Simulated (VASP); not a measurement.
Input of a VASP 6.6.1 run:

Contents of INCAR:

```
PREC     = Accurate       # precision mode
ENCUT    = 500            # plane-wave cutoff, eV
EDIFF    = 1E-7           # SCF threshold, eV
ISMEAR   = 0              # smearing method
SIGMA    = 0.1            # smearing width, eV
LREAL    = False          # projectors in reciprocal space
LASPH    = True           # aspherical terms in the spheres
NELM     = 120            # most SCF steps
ALGO     = Normal         # electronic algorithm
ISIF     = 3              # what is computed and relaxed
LWAVE    = False          # write WAVECAR
LCHARG   = False          # write CHGCAR
GGA      = PE             # functional
IVDW     = 13             # dispersion correction
IBRION   = 2              # ionic algorithm
NSW      = 100            # ionic steps
EDIFFG   = -0.002         # ionic threshold
GGA_COMPAT= False        
NELMIN   = 4
```

Contents of KPOINTS:

```
Automatic mesh
0
Gamma
  14 14 14
```

POSCAR

```
Pb
1.0
    0.0000000000      2.4650000000      2.4650000000
    2.4650000000      0.0000000000      2.4650000000
    2.4650000000      2.4650000000      0.0000000000
Pb
1
Direct
    0.0000000000      0.0000000000      0.0000000000
```

Potentials or basis: VASP PAW PBE potentials, release 64 (Pb_d).

Launch:

```console
$ cat potpaw_PBE.64/Pb_d/POTCAR > POTCAR
$ mpirun -np 1 vasp_std > vasp.out
```

(1) Predict the relaxed cell.

(2) Estimate the band gap on the k mesh.

(3) What does it give for the dispersion energy per atom?

(4) Estimate the space group after relaxing (to 0.1 Å).

Answers

(1) a = 3.506 Å, b = 3.506 Å, c = 3.506 Å, α = 60.00°, β = 60.00°, γ = 60.00°.

(2) zero (bands 7 and 8 overlap by 8.93 eV).

(3) -0.429 eV.

(4) Fm-3m (No. 225).

Caveat: spin-orbit coupling is left out, which moves the levels of the heavy elements.

The PBE+D4 cell relaxation behind this needed 46 s of wall time on one MPI rank of Intel Xeon 8481C. The host was shared with other jobs, which can slow a run.
